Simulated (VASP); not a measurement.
Set up this calculation in VASP 6.6.1, as the native input.

```
Task                   : single point
Functional             : RPBE
Potentials or basis    : VASP PAW PBE potentials, release 64 (Nb_sv)
Cutoff                 : 500 eV
k mesh                 : 8 × 8 × 8
Occupations            : gaussian, width 0.1 eV
Spin                   : no spin polarisation
Dipole correction      : no
Further INCAR settings : ALGO = Normal; EDIFF = 1e-06; NBANDS = 12
```

The structure of Nb lies in POSCAR:

```
Nb
1.0
   -1.6588161900      1.6588161900      1.6588161900
    1.6588161900     -1.6588161900      1.6588161900
    1.6588161900      1.6588161900     -1.6588161900
Nb
1
Direct
    0.0000000000      0.0000000000      0.0000000000
```

One way to write it, as run:

INCAR

```
SYSTEM = Nb
  PREC = Accurate
  ENCUT = 500
  EDIFF = 1E-6
  ISMEAR = 0
  SIGMA = 0.1
  LREAL = .FALSE.
  LASPH = .TRUE.
  NELM = 120
  ALGO = Normal
  ISIF = 2
  LWAVE = .FALSE.
  LCHARG = .FALSE.
  GGA = RP
  NBANDS = 12
  GGA_COMPAT = .FALSE.
```

KPOINTS

```
regular mesh
0
G
  8 8 8
  0 0 0
```

Potentials or basis: VASP PAW PBE potentials, release 64 (Nb_sv).

Launch:

```sh
$ cat potpaw_PBE.64/Nb_sv/POTCAR > POTCAR
$ mpirun -np 1 vasp_std > vasp.out
```

It gave:

| Quantity | Value |
| --- | --- |
| Pressure | 1.7 GPa |
| Band gap on the k mesh | zero (an odd number of electrons rules out a gap without spin polarisation) |

Caveat: the PAW data sets were made with another functional, which shifts forces and pressure a little.

Run time: 6.4 s on 1 thread of Intel Xeon 8481C, with other jobs on the host, peak memory 0.14 GiB.
